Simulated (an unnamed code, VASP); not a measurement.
## Two plane-wave programs on Hg2Ge3

File INCAR:

```
SYSTEM = Hg2Ge3
ALGO = Normal
EDIFF = 1E-7
EDIFFG = -0.04
ENCUT = 550
GGA = PE
GGA_COMPAT = .FALSE.
IBRION = 2
ISIF = 3
ISMEAR = 0
LASPH = .TRUE.
LCHARG = .FALSE.
LREAL = .FALSE.
LWAVE = .FALSE.
NELM = 120
NELMIN = 4
NSW = 90
PREC = Accurate
SIGMA = 0.1
```

File KPOINTS:

```
k-points
0
G
  4 4 4
  0 0 0
```

The input POSCAR:

```
Hg2Ge3
1.0
    5.1100239700      0.0000000000      0.0000000000
    0.0000000000      5.1100239700      0.0000000000
    0.0000000000      0.0000000000      5.1100239700
Ge Hg
3 2
Direct
    0.5000000000      0.0000000000      0.0000000000
    0.0000000000      0.5000000000      0.0000000000
    0.0000000000      0.0000000000      0.5000000000
    0.0000000000      0.0000000000      0.0000000000
    0.5000000000      0.5000000000      0.5000000000
```

Input for the unnamed code:

```yaml
crystal:
  lattice:
    - [5.11002397, 0.0, 0.0]
    - [0.0, 5.11002397, 0.0]
    - [0.0, 0.0, 5.11002397]
  atoms:
    - { symbol: Ge, position: [0.5, 0.0, 0.0] }
    - { symbol: Ge, position: [0.0, 0.5, 0.0] }
    - { symbol: Ge, position: [0.0, 0.0, 0.5] }
    - { symbol: Hg, position: [0.0, 0.0, 0.0] }
    - { symbol: Hg, position: [0.5, 0.5, 0.5] }
basis:
  ecutwfc: 420
kpoints:
  mp_grid: { grid: [4, 4, 4] }
hamiltonian:
  xc: pbe
scf:
  occupations: { method: gaussian, width: 0.1 }
  lower_state_search: "off"
output:
  forces: true
  stress: true
  eigenvalues: true
relax:
  adjacent_minimum: "off"
  f_tol: 0.04
  max_steps: 70
  cell: { stress_tol: 0.4 }
```

Alike in both runs: task relaxation of cell and atoms; functional PBE; k mesh 4 × 4 × 4; occupations gaussian, width 0.1 eV; no spin polarisation.

|  | VASP | unnamed code |
| --- | --- | --- |
| version | VASP 6.6.1 | unnamed code |
| potentials or method | VASP PAW PBE potentials, release 64 (Ge_d, Hg_sv_GW) | scalar-relativistic, plane waves, PAW |
| plane-wave cutoff (eV) | 550 | 420 |
| valence electrons in the cell | 82 | 82 |

|  | VASP | unnamed code | unnamed code less VASP |
| --- | --- | --- | --- |
| gap on the k mesh at the Fermi level, each at its own relaxed structure (eV) | none | none | - |
| relaxed volume (Å³/atom) | 29.11 | 29.04 | -0.068 |
| relaxed length of the cell vector where the two differ most in proportion (Å) | 5.260 | 5.256 | -0.0041 |

A gap of «none» marks a metal or a gap that the smearing closes.

Neither program's run includes spin-orbit coupling.

Time and hardware:

|  | unnamed code | VASP |
| --- | --- | --- |
| wall time | 9.7 s | not given |
| run on | 1 thread | 1 core |
| processor | Intel Xeon Platinum 8375C (Ice Lake) | Intel Xeon Platinum 8259CL (Skylake/Cascade Lake) |
| launch command | `dft run input.yaml --threads 1 --pin off --max-ram 2048MiB --backend cpu --events-out ev --progress --plain --runs-dir out` | `mpirun -np 1 vasp_std > vasp.out` |

Each time is that of a single run on a shared host, so it is rough. The unnamed code's time covers its whole relaxation, of 3 steps. The unnamed code was a development build.
